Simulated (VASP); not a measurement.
# V2H (C2/m) in VASP: a series of runs

Runs on V2H. Level: PBEsol. Tasks: single point.

Program: VASP 6.6.1. These are calculated values, not measurements. Logs are shortened: lines on timing, memory, paths and dates and some standing lists are left out, and cuts for length are marked.

## Step 1: The cell of the first run

Symmetry: C2/m, No. 12, monoclinic system. Conventional cell: a = 4.460 Å, b = 3.000 Å, c = 4.460 Å, α = 90.00°, β = 95.50°, γ = 90.00°. V (site symmetry m) has 3 H at 1.65 to 2.12 Å within 2.2 Å. Within 2.2 Å of H (site symmetry 2/m) lie 6 V at 1.65 to 2.12 Å.

## Step 2: Single point, PBEsol, collinear spin, ferromagnetic start

INCAR reads:

```
SYSTEM = V2H
PREC     = Accurate       ! precision mode
ENCUT    = 520            ! plane-wave cutoff, eV
EDIFF    = 1E-6           ! SCF threshold, eV
ISMEAR   = 0              ! smearing method
SIGMA    = 0.1            ! smearing width, eV
LREAL    = .False.        ! projectors in reciprocal space
LASPH    = .True.         ! aspherical terms in the spheres
NELM     = 150            ! most SCF steps
ALGO     = Normal         ! electronic algorithm
ISIF     = 2              ! what is computed and relaxed
LWAVE    = .False.        ! write WAVECAR
LCHARG   = .True.         ! write CHGCAR
ISPIN    = 2              ! spin polarisation
MAGMOM   = 2 2 0          ! initial moments
LORBIT   = 11             ! projections on sites
LMAXMIX  = 4              ! l up to which the mixer works
GGA      = PS             ! functional
LELF     = .True.         ! ELF
LVHAR    = .True.       
NBANDS   = 24             ! bands
```

KPOINTS reads:

```
Automatic mesh
0
Gamma
  8 8 4
  0 0 0
```

POSCAR reads:

```
V2H
1.0
    2.2300000000     -1.5000000000      0.0000000000
    2.2300000000      1.5000000000      0.0000000000
   -0.4274700000      0.0000000000      4.4394700000
V H
2 1
Direct
    0.7500000000      0.7500000000      0.7500000000
    0.2500000000      0.2500000000      0.2500000000
    0.5000000000      0.5000000000      0.0000000000
```

Potentials or basis: VASP PAW PBE potentials, release 64 (V_sv, H).

Launch:

```console
cat potpaw_PBE.64/V_sv/POTCAR potpaw_PBE.64/H/POTCAR > POTCAR
mpirun -np 1 vasp_std > vasp.out
```

OUTCAR:

```text
SYSTEM = V2H
   PREC = Accurate
   ENCUT = 520
   EDIFF = 1E-6
   ISMEAR = 0
   LREAL = .False.
   LASPH = .True.
   NELM = 150
   ISIF = 2
   ISPIN = 2
   LORBIT = 11
   GGA = PS

 ion  position               nearest neighbor table
   1  0.750  0.750  0.750-   3 1.65   2 2.69   2 2.69   2 2.69   2 2.69
   2  0.250  0.250  0.250-   3 1.65   1 2.69   1 2.69   1 2.69   1 2.69
   3  0.500  0.500  0.000-   1 1.65   2 1.65

  LATTYP: Found a base centered monoclinic cell.
 ALAT       =     4.4600000000
 B/A-ratio  =     0.6726457399
 C/A-ratio  =     1.0000006154
 COS(beta)  =    -0.0958452325

  Lattice vectors:

 A1 = (   2.2300000000,  -1.5000000000,   0.0000000000)
 A2 = (   2.2300000000,   1.5000000000,   0.0000000000)
 A3 = (  -0.4274700000,   0.0000000000,   4.4394700000)

Analysis of symmetry for initial positions (statically):
=====================================================================
 Subroutine PRICEL returns:
 Original cell was already a primitive cell.

 Routine SETGRP: Setting up the symmetry group for a
 base centered monoclinic supercell.

 Subroutine GETGRP returns: Found  4 space group operations
 (whereof  4 operations were pure point group operations)
 out of a pool of  4 trial point group operations.

The static configuration has the point symmetry C_2h.

Analysis of symmetry for dynamics (positions and initial velocities):
=====================================================================
 Subroutine PRICEL returns:
 Original cell was already a primitive cell.

 Routine SETGRP: Setting up the symmetry group for a
 base centered monoclinic supercell.

 Subroutine GETGRP returns: Found  4 space group operations
 (whereof  4 operations were pure point group operations)
 out of a pool of  4 trial point group operations.

The dynamic configuration has the point symmetry C_2h.

Analysis of structural, dynamic, and magnetic symmetry:
=====================================================================
 Subroutine PRICEL returns:
 Original cell was already a primitive cell.

 Routine SETGRP: Setting up the symmetry group for a
 base centered monoclinic supercell.

 Subroutine GETGRP returns: Found  4 space group operations
 (whereof  4 operations were pure point group operations)
 out of a pool of  4 trial point group operations.

The overall configuration has the point symmetry C_2h.

 Subroutine INISYM returns: Found  4 space group operations
 (whereof  4 operations are pure point group operations),
 and found     1 'primitive' translations

----------------------------------------------------------------------------------------

                                     Primitive cell

  volume of cell :      29.7001

  direct lattice vectors                    reciprocal lattice vectors
     2.230000000 -1.500000000  0.000000000     0.224215247 -0.333333333  0.021589354
     2.230000000  1.500000000  0.000000000     0.224215247  0.333333333  0.021589354
    -0.427470000  0.000000000  4.439470000     0.000000000  0.000000000  0.225252113

  length of vectors
     2.687545348  2.687545348  4.460002745     0.402305466  0.402305466  0.225252113

  position of ions in fractional coordinates (direct lattice)
     0.750000000  0.750000000  0.750000000
     0.250000000  0.250000000  0.250000000
     0.500000000  0.500000000  0.000000000

  ion indices of the primitive-cell ions
   primitive index   ion index
                 1           1
                 2           2
                 3           3

----------------------------------------------------------------------------------------

 KPOINTS: Automatic mesh

Automatic generation of k-mesh.
 Grid dimensions read from file:
 generate k-points for:    8    8    4

 Generating k-lattice:

  Cartesian coordinates                     Fractional coordinates (reciprocal lattice)
     0.028026906 -0.041666667  0.002698669     0.125000000 -0.000000000  0.000000000
     0.028026906  0.041666667  0.002698669    -0.000000000  0.125000000  0.000000000
     0.000000000  0.000000000  0.056313028     0.000000000  0.000000000  0.250000000

  Length of vectors
     0.050288183  0.050288183  0.056313028

  Shift w.r.t. Gamma in fractional coordinates (k-lattice)
     0.000000000  0.000000000  0.000000000

 Subroutine IBZKPT returns following result:
 ===========================================

 Found     78 irreducible k-points:

 Following reciprocal coordinates:
            Coordinates               Weight
  0.000000  0.000000  0.000000      1.000000
  0.125000 -0.000000 -0.000000      4.000000
  0.250000 -0.000000 -0.000000      4.000000
  0.375000 -0.000000 -0.000000      4.000000
  0.500000 -0.000000 -0.000000      2.000000
  0.125000  0.125000 -0.000000      2.000000
[... 16 lines left out ...]
  0.125000 -0.000000  0.250000      4.000000
  0.250000 -0.000000  0.250000      4.000000
 [... further k-points ...]
   k-points           NKPTS =     78   k-points in BZ     NKDIM =     78   number of bands    NBANDS=     24
   number of dos      NEDOS =    301   number of ions     NIONS =      3
   total plane-waves  NPLWV =  14400
   dimension x,y,z NGX =    20 NGY =   20 NGZ =   36
   dimension x,y,z NGXF=    40 NGYF=   40 NGZF=   72
   ions per type =               2   1
   NGX,Y,Z   is equivalent  to a cutoff of  12.37, 12.37, 13.42 a.u.
   NGXF,Y,Z  is equivalent  to a cutoff of  24.74, 24.74, 26.84 a.u.
 SYSTEM =  V2H
   PREC   = accura    normal or accurate (medium, high low for compatibility)
   ISTART =      0    job   : 0-new  1-cont  2-samecut
   ICHARG =      2    charge: 1-file 2-atom 10-const
   ISPIN  =      2    spin polarized calculation?
   LNONCOLLINEAR =      F non collinear calculations
   LSORBIT =      F    spin-orbit coupling
   LASPH  =      T    aspherical Exc in radial PAW
   ENCUT  =  520.0 eV  38.22 Ry    6.18 a.u.   5.00  5.00  8.29*2*pi/ulx,y,z
   NELM   =    150;   NELMIN=  2; NELMDL= -5     # of ELM steps
   EDIFF  = 0.1E-05   stopping-criterion for ELM
   LREAL  =      F    real-space projection
   EDIFFG = 0.1E-04   stopping-criterion for IOM
   NSW    =      0    number of steps for IOM
   IBRION =     -1    ionic relax: 0-MD 1-quasi-New 2-CG
   NFREE  =      0    steps in history (QN), initial steepest desc. (CG)
   ISIF   =      2    stress and relaxation
   ISYM   =      2    0-nonsym 1-usesym 2-fastsym
   POTIM  = 0.5000    time-step for ionic-motion
   TEBEG  =    0.0;   TEEND  =   0.0 temperature during run
   PSTRESS=    0.0 pullay stress
   NELECT =      27.0000    total number of electrons
   NUPDOWN=      -1.0000    fix difference up-down
   EMIN   =  10.00;   EMAX   =-10.00  energy-range for DOS
   EFERMI =   0.00;   METHOD = LEGACY
   ISMEAR =     0;   SIGMA  =   0.10  broadening in eV -4-tet -1-fermi 0-gaus
   EFERMI_NEDOS =   21; number of points for ismear=-14 and -15
   IALGO  =     38    algorithm
   IMIX   =      4    mixing-type and parameters
     AMIX     =   0.40;   BMIX     =  1.00
     AMIX_MAG =   1.60;   BMIX_MAG =  1.00
  volume/ion in A,a.u.               =       9.90        66.81
  Fermi-wavevector in a.u.,A,eV,Ry     =   1.585904  2.996925 34.219915  2.515093
  Thomas-Fermi vector in A             =   2.685297
   LORBIT       =     11    0 simple, 1 ext, 2 COOP (PROOUT), +10 PAW based schemes
   GGA     = PS    functional components
   LHFCALC =     F    Hartree Fock is set to
   AEXX    =    0.0000 exact exchange contribution
   IVDW    =     0    specifies the selected vdW correction
   LEPSILON=     F    determine dielectric tensor
   LRPA    =     F    only Hartree local field effects (RPA)
 spin polarized calculation
 Gauss-broadening in eV      SIGMA  =   0.10
  energy-cutoff  :      520.00
  volume of cell :       29.70
 maximum number of plane-waves:       820
   NGX =  9   NGY =  9   NGZ = 17

 number of electron      27.0000013 magnetization      -0.0056201

 number of electron      27.0000013 magnetization       0.0016958

 Free energy of the ion-electron system (eV)
  ---------------------------------------------------
  ext. energy  EPLUGINS =         0.00000000
  ---------------------------------------------------
  free energy    TOTEN  =       -22.83060376 eV

  energy without entropy =      -22.82052977  energy(sigma->0) =      -22.82556676

 E-fermi :   9.0506     XC(G=0): -12.8623

 val. band max:        9.0485202052   @ k =   0.0000   0.0000   0.2500
 cond. band min:       9.0515280578   @ k =   0.0000   0.0000   0.0000
 fundamental gap:      0.0030078526
 Fermi energy:         9.0506457727

 spin component 1

 k-point     1 :       0.0000    0.0000    0.0000
  band No.  band energies     occupation
      1     -54.6544      1.00000
      2     -54.5161      1.00000
      3     -28.9177      1.00000
      4     -28.3803      1.00000
      5     -28.2341      1.00000
      6     -28.2228      1.00000
[... 16 lines left out ...]
     23      27.2849      0.00000
     24      27.3689      0.00000
[... 598 lines left out ...]
      2     -54.5163      1.00000
      3     -28.7810      1.00000
      4     -28.5315      1.00000
      5     -28.4704      1.00000
      6     -28.3585      1.00000
[... 16 lines left out ...]
     23      22.8666      0.00000
     24      25.2971      0.00000

 [... further k-points ...]

 spin component 2

 k-point     1 :       0.0000    0.0000    0.0000
  band No.  band energies     occupation
      1     -54.6537      1.00000
      2     -54.5154      1.00000
      3     -28.9171      1.00000
      4     -28.3797      1.00000
      5     -28.2334      1.00000
      6     -28.2222      1.00000
[... 16 lines left out ...]
     23      27.2854      0.00000
     24      27.3765      0.00000
[... 598 lines left out ...]
      2     -54.5156      1.00000
      3     -28.7804      1.00000
      4     -28.5310      1.00000
      5     -28.4699      1.00000
      6     -28.3577      1.00000
[... 16 lines left out ...]
     23      22.8672      0.00000
     24      25.2975      0.00000

 [... further k-points ...]
[... 5 lines left out ...]
  --------------------------------------------------------------------------------------
  -------------------------------------------------------------------------------------
  Total       -0.7808164     -2.3712656     -1.3610200      0.0000000      0.0000000     -1.5161364
  in kB      -42.1213490   -127.9185512    -73.4205859      0.0000000      0.0000000    -81.7883804
  external PRESSURE =     -81.1534954 kB  Pullay stress =       0.0000000 kB

 VOLUME and BASIS-vectors are now :
 -----------------------------------------------------------------------------
  energy-cutoff  :      520.00
  volume of cell :       29.70
      direct lattice vectors                 reciprocal lattice vectors
     2.230000000 -1.500000000  0.000000000     0.224215247 -0.333333333  0.021589354
     2.230000000  1.500000000  0.000000000     0.224215247  0.333333333  0.021589354
    -0.427470000  0.000000000  4.439470000     0.000000000  0.000000000  0.225252113

 POSITION                                       TOTAL-FORCE (eV/Angst)
 -----------------------------------------------------------------------------------
      3.02440      0.00000      3.32960         1.180899      0.000000     -1.430299
      1.00813      0.00000      1.10987        -1.180899      0.000000      1.430299
      2.23000      0.00000      0.00000        -0.000000     -0.000000     -0.000000
 -----------------------------------------------------------------------------------
    total drift:                                0.000000      0.000000     -0.000000

  FREE ENERGIE OF THE ION-ELECTRON SYSTEM (eV)
  ---------------------------------------------------
  free  energy   TOTEN  =       -22.8306037551 eV

  energy  without entropy=      -22.8205297712  energy(sigma->0) =      -22.82556676

 total charge

# of ion       s       p       d       tot
------------------------------------------
    1        2.297   6.232   3.086  11.616
    2        2.297   6.232   3.086  11.616
    3        0.580   0.035   0.000   0.615
--------------------------------------------------
tot          5.175  12.500   6.172  23.847

 magnetization (x)

# of ion       s       p       d       tot
------------------------------------------
    1        0.000   0.000   0.000   0.000
    2        0.000   0.000   0.000   0.000
    3       -0.000   0.000   0.000  -0.000
--------------------------------------------------
tot         -0.000   0.000   0.001   0.001
```

Wall time 73 s (1 thread of Intel Xeon Platinum 8488C (Sapphire Rapids), shared host); peak memory 0.21 GiB.

Results:

```yaml
Free_energy: -22.8306 eV
Pressure: -8.1 GPa
Largest_force: 1.855 eV/Å
Net_moment: 0.00 μB per cell
Valence_electrons_inside_the_program's_atomic_spheres: V 11.62; H 0.61
```

Forces in eV/Å, atoms in the order of the input:
```
V    1.181  0.000 -1.430
V   -1.181  0.000  1.430
H    0.000  0.000  0.000
```

Stress tensor (GPa, compression positive):
```
 -4.21   0.00  -8.18
  0.00 -12.79   0.00
 -8.18   0.00  -7.34
```

Levels at points of the mesh, in eV from the Fermi level:
Spin up:
```tsv
k point	band 11	band 12	band 13	band 14	band 15	band 16
(0.00, 0.00, 0.00)	-1.40	-1.03	0.00	0.00	0.63	1.25
(0.50, 0.00, 0.00)	-1.65	-1.39	-0.84	-0.52	1.50	1.55
(0.50, 0.50, 0.00)	-2.70	-1.03	-0.48	1.24	2.35	3.03
(0.00, 0.00, 0.50)	-0.85	-0.51	-0.32	-0.31	1.24	1.33
(0.50, 0.00, 0.50)	-1.72	-1.05	-0.59	1.22	1.30	2.27
(0.50, 0.50, 0.50)	-2.08	-1.56	0.38	0.78	0.83	1.04
```
Spin down:
```csv
k point,band 9,band 10,band 11,band 12,band 13,band 14,band 15,band 16,band 17,band 18
"(0.00, 0.00, 0.00)",-9.08,-3.29,-1.40,-1.03,0.00,0.00,0.63,1.25,1.59,1.99
"(0.50, 0.00, 0.00)",-6.59,-2.53,-1.65,-1.39,-0.84,-0.52,1.50,1.55,2.59,2.62
"(0.50, 0.50, 0.00)",-6.65,-3.30,-2.70,-1.03,-0.48,1.24,2.36,3.04,3.21,3.21
"(0.00, 0.00, 0.50)",-8.30,-4.61,-0.85,-0.51,-0.32,-0.31,1.24,1.33,1.60,1.77
"(0.50, 0.00, 0.50)",-6.77,-3.32,-1.72,-1.05,-0.59,1.22,1.30,2.27,2.36,2.56
"(0.50, 0.50, 0.50)",-6.47,-2.39,-2.08,-1.56,0.38,0.78,0.83,1.04,3.26,3.28
```

Caveat: the stress differs along the axes, from -13 to -4 GPa; the moments typed at the start vanished in this run; the PAW data sets were made with another functional, which shifts forces and pressure a little.

## Step 3: Single point, PBEsol

INCAR reads:

```
SYSTEM = V2H
PREC = Accurate
ENCUT = 520
EDIFF = 1E-6
ISMEAR = 0
SIGMA = 0.1
LREAL = .False.
LASPH = .True.
NELM = 100
ALGO = Normal
ISIF = 2
LWAVE = .False.
LCHARG = .True.
GGA = PS
LELF = .True.
LVHAR = .True.
NBANDS = 36
```

KPOINTS reads:

```
regular mesh
0
Gamma
  8 12 8
  0 0 0
```

POSCAR reads:

```
V2H
1.0
    4.3790813846      0.0000000000      0.0000000000
    0.0000000000      2.9194102268      0.0000000000
   -0.5585093396      0.0000000000      4.3683837216
V H
4 2
Direct
    0.7708385887      0.0000000000      0.7319628425
    0.2291614113      0.0000000000      0.2680371575
    0.2708385887      0.5000000000      0.7319628425
    0.7291614113      0.5000000000      0.2680371575
    0.5000000000      0.0000000000      0.0000000000
    0.0000000000      0.5000000000      0.0000000000
```

Potentials or basis: VASP PAW PBE potentials, release 64 (V_sv, H).

Launch:

```console
cat potpaw_PBE.64/V_sv/POTCAR potpaw_PBE.64/H/POTCAR > POTCAR
mpirun -np 1 vasp_std > vasp.out
```

Run time: 6 min. Hardware: 1 thread of Intel Xeon Platinum 8488C (Sapphire Rapids), shared host; peak memory 0.45 GiB.

Results (log left out):

| Item | Value |
| --- | --- |
| Free energy | -46.2494 eV |
| Pressure | 0.1 GPa |
| Largest force | 0.004 eV/Å |
| Band gap on the k mesh | zero (bands 27 and 28 overlap by 2.19 eV) |

Forces in eV/Å, atoms in the order of the input:
```
V    0.000  0.000 -0.004
V    0.000  0.000  0.004
V    0.000  0.000 -0.004
V    0.000  0.000  0.004
H    0.000  0.000  0.000
H    0.000  0.000  0.000
```

Stress tensor (GPa, compression positive):
```
 0.23  0.00 -0.24
 0.00  0.02  0.00
-0.24  0.00  0.08
```

Levels at points of the mesh, in eV from the Fermi level:
| k point | band 24 | band 25 | band 26 | band 27 | band 28 | band 29 | band 30 | band 31 |
| --- | --- | --- | --- | --- | --- | --- | --- | --- |
| (0.00, 0.00, 0.00) | -1.06 | -0.82 | 0.01 | 0.17 | 0.68 | 0.84 | 1.36 | 1.61 |
| (0.50, 0.00, 0.00) | -0.70 | -0.45 | -0.45 | 0.60 | 0.60 | 0.69 | 0.69 | 1.54 |
| (0.00, 0.50, 0.00) | -1.36 | -0.90 | -0.90 | -0.18 | -0.18 | 0.60 | 0.60 | 1.60 |
| (0.50, 0.50, 0.00) | -1.28 | -0.72 | -0.72 | -0.69 | -0.69 | 1.38 | 1.38 | 2.12 |
| (0.00, 0.00, 0.50) | -0.63 | -0.22 | 0.13 | 0.30 | 0.51 | 0.99 | 1.22 | 1.25 |
| (0.50, 0.00, 0.50) | -0.88 | -0.13 | -0.13 | 0.43 | 0.43 | 0.90 | 0.90 | 0.94 |
| (0.00, 0.50, 0.50) | -1.53 | -0.93 | -0.93 | -0.55 | -0.55 | 1.34 | 1.34 | 1.83 |
| (0.50, 0.50, 0.50) | -1.09 | -0.68 | -0.68 | 1.26 | 1.26 | 1.50 | 1.50 | 2.51 |

Caveat: the PAW data sets were made with another functional, which shifts forces and pressure a little.
